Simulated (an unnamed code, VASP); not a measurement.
**SiO2 in VASP and in the unnamed code**

```xyz
6
Lattice="4.2153 0.0000 0.0000 0.0000 4.2153 0.0000 0.0000 0.0000 2.4204" Properties=species:S:1:pos:R:3 pbc="T T T"
Si    2.1077    2.1077    1.2102
Si    0.0000    0.0000    0.0000
O     2.9272    2.9272    0.0000
O     0.8196    3.3957    1.2102
O     1.2881    1.2881    0.0000
O     3.3957    0.8196    1.2102
```

Alike in both runs: task single point; functional LDA; k mesh 6 × 6 × 10; occupations gaussian, width 0.05 eV; no spin polarisation.

|  | VASP | unnamed code |
| --- | --- | --- |
| version | VASP 6.6.1 | unnamed code |
| potentials or method | VASP PAW LDA potentials, release 64 (Si, O_h) | scalar-relativistic, plane waves, PAW |
| plane-wave cutoff (eV) | 1340 | 520 |
| valence electrons in the cell | 32 | 32 |

```csv
,VASP,unnamed code,unnamed code less VASP
gap on the k mesh at the Fermi level (eV),7.18,7.16,-0.014
least direct gap on the mesh (eV),7.18,7.16,-0.014
rms of the force components (eV/Å),0.069,0.049,-0.0202
```

The unnamed code warns that its potentials were made for another functional, while VASP's fit it. LDA's correlation is that of Perdew and Zunger in VASP and of Perdew and Wang (1992) in the unnamed code. Atom by atom the forces differ by 0.020 eV/Å (rms over components).

Run times:

|  | VASP | unnamed code |
| --- | --- | --- |
| wall time | not given | 4.2 s |
| run on | 1 core | 2 threads |
| processor | Intel Xeon 6975P-C (Granite Rapids) | Arm Neoverse N1 |
| launch command | `mpirun -np 1 vasp_std > vasp.out` | `dft run input.yaml --threads 2 --pin off --max-ram 4096MiB --backend cpu --events-out ev --progress --plain --runs-dir out` |

Each run was timed once on a host shared with other jobs, which can slow it. A time includes anything else that the run computed. The unnamed code was a development build.
